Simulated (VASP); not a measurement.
Here is a VASP 6.6.1 calculation.

INCAR

```
SYSTEM = Al2O3
PREC = Accurate
ENCUT = 600
EDIFF = 1E-6
ISMEAR = 0
SIGMA = 0.01
LREAL = .FALSE.
LASPH = .TRUE.
NELM = 120
ALGO = Normal
ISIF = 2
LWAVE = .FALSE.
LCHARG = .TRUE.
LELF = .TRUE.
LVHAR = .TRUE.
NBANDS = 35
GGA_COMPAT = .FALSE.
```

KPOINTS

```
Automatic mesh
0
Gamma
  4 4 2
  0.5 0.5 0.5
```

Contents of POSCAR:

```
Al2O3
1.0
    1.3198114937     -4.3888833900      0.0000000000
    1.3198114937      4.3888833900      0.0000000000
    0.0000000000      0.0000000000      6.8291927040
Al O
4 6
Direct
    0.0000000000      0.0000000000      0.0000000000
    0.0000000000      0.0000000000      0.5000000000
    0.2479554570      0.7520445430      0.2500000000
    0.7520445430      0.2479554570      0.7500000000
    0.6363700305      0.3636299695      0.4238568588
    0.6363700305      0.3636299695      0.0761431412
    0.3636299695      0.6363700305      0.5761431412
    0.3636299695      0.6363700305      0.9238568588
    0.8962819884      0.1037180116      0.2500000000
    0.1037180116      0.8962819884      0.7500000000
```

Potentials or basis: VASP PAW LDA potentials, release 64 (Al, O).

Command:

```console
$ cat potpaw_LDA.64/Al/POTCAR potpaw_LDA.64/O/POTCAR > POTCAR
$ mpirun -np 1 vasp_std > vasp.out
```

Q: Predict the pressure.

A: 1.5 GPa.

Q: What does it give for the band gap on the k mesh?

A: 5.94 eV.

Q: Predict the largest force.

A: 0.056 eV/Å.

Forces on the atoms (eV/Å):
```
Al   0.000  0.000  0.000
Al   0.000  0.000  0.000
Al   0.000  0.049  0.000
Al   0.000 -0.049  0.000
O    0.000 -0.042 -0.014
O    0.000 -0.042  0.014
O    0.000  0.042  0.014
O    0.000  0.042 -0.014
O    0.000 -0.056  0.000
O    0.000  0.056  0.000
```

Caveat: the k points lie up to 0.62 Å⁻¹ apart; a shifted mesh leaves out Γ, where band edges can lie. A k mesh can miss the band edges.

Cost: the LDA single point behind this (10 atoms in its input) took 28 s (wall time) on one MPI rank of Intel Xeon Platinum 8259CL (Skylake/Cascade Lake). The host was shared, so the time is rough.
